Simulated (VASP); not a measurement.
Runs of VASP 6.6.1 on CuF. The structure is that of space group P6_3/mmc (No. 194), or close to it. The cells are those of the table. 

```csv
cell,gap on the mesh (eV),pressure (GPa)
"a = 2.763, b = 2.763, c = 6.402 Å, angles 90.0, 90.0, 120.0°, 4 atoms",none,-0.5
"a = 2.706, b = 2.706, c = 6.271 Å, angles 90.0, 90.0, 120.0°, 4 atoms",none,7.6
"a = 2.817, b = 2.817, c = 6.528 Å, angles 90.0, 90.0, 120.0°, 4 atoms",none,-6.1
"a = 2.790, b = 2.790, c = 6.465 Å, angles 90.0, 90.0, 120.0°, 4 atoms",none,(a)
```

Alike in all rows: task single point; level r2SCAN; potentials or basis VASP PAW PBE potentials, release 64 (Cu_sv_GW, F); no spin polarisation; k mesh 9 × 9 × 4; cutoff (eV) 900; smearing fermi-dirac 0.02 eV.

Problem. Fill in the values left out.

Solution. (a) -3.5.

Caveats: semilocal functionals underestimate gaps, and a narrow one can read as zero; the PAW data sets were made with another functional, which shifts forces and pressure a little; the cell stands under tension (at least some runs); the cell stands under pressure (at least some runs).

A gap of «none» marks levels without a gap at the run's occupations.

Timing: 4 timed runs behind this (r2SCAN single point; inputs of 4 atoms) took 4.9 to 10 min of wall time each, on one MPI rank of various AMD EPYC and Intel Xeon processors. Launch command: `mpirun -np 1 vasp_std > vasp.out`. The hosts were shared, so the times are rough.
